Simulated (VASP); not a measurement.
Se:

```
Se
1.0
     4.36620    0.00000    0.00000
    -2.18310    3.78124    0.00000
     0.00000    0.00000    4.95360
Se
3
Direct
  0.77460 0.77460 0.00000
  0.00000 0.22540 0.66667
  0.22540 0.00000 0.33333
```

* Program: VASP 6.6.1
* Task: relaxation of cell and atoms
* Functional: PBE
* Potentials or basis: VASP PAW PBE potentials, release 64 (Se)
* Cutoff: 600 eV
* k mesh: 7 × 7 × 6
* Occupations: fermi-dirac, width 0.05 eV
* Spin: no spin polarisation

At the start: pressure 2.9 GPa; volume 27.26 Å³/atom.

How do energy, volume and symmetry change on relaxing?

Over 16 steps the energy falls by 13.5 meV/atom and the volume is 29.73 Å³/atom (+9.1 %); space group P3_121 (No. 152, to 0.1 Å) before and after.

Step by step:
```csv
step,energy change (eV),largest force (eV/Å),pressure (GPa),volume (Å³)
1,0.0000,0.4330,2.91,81.78
2,-0.0049,0.5156,-2.12,87.77
3,-0.0350,0.0946,0.10,84.78
4,-0.0350,0.0851,0.15,84.72
5,-0.0363,0.0653,0.13,85.00
6,-0.0378,0.0147,0.09,85.69
7,-0.0378,0.0077,0.09,85.78
8,-0.0383,0.0187,0.02,86.14
9,-0.0392,0.0515,-0.17,87.24
10,-0.0389,0.1145,-0.51,89.44
11,-0.0394,0.0748,-0.30,88.08
12,-0.0395,0.0709,-0.29,88.14
13,-0.0398,0.0591,-0.24,88.32
14,-0.0403,0.0343,-0.13,88.69
15,-0.0406,0.0186,0.09,89.41
16,-0.0406,0.0021,0.02,89.19
```

Final structure:
```cif
data_structure
_symmetry_space_group_name_H-M 'P 1'
_symmetry_Int_Tables_number 1
_cell_length_a 4.5174
_cell_length_b 4.5174
_cell_length_c 5.0467
_cell_angle_alpha 90.000
_cell_angle_beta 90.000
_cell_angle_gamma 120.000
_cell_volume 89.19
loop_
_atom_site_label
_atom_site_type_symbol
_atom_site_fract_x
_atom_site_fract_y
_atom_site_fract_z
_atom_site_occupancy
Se1 Se 0.78065 0.78065 0.00000 1
Se2 Se 0.00000 0.21935 0.66667 1
Se3 Se 0.21935 0.00000 0.33333 1
```

The PBE cell relaxation behind this (3 atoms in its input) took 3.9 min of wall time on one MPI rank of AMD EPYC 9R45 (Zen 5). The command was `mpirun -np 1 vasp_std > vasp.out`. The host was shared with other jobs.
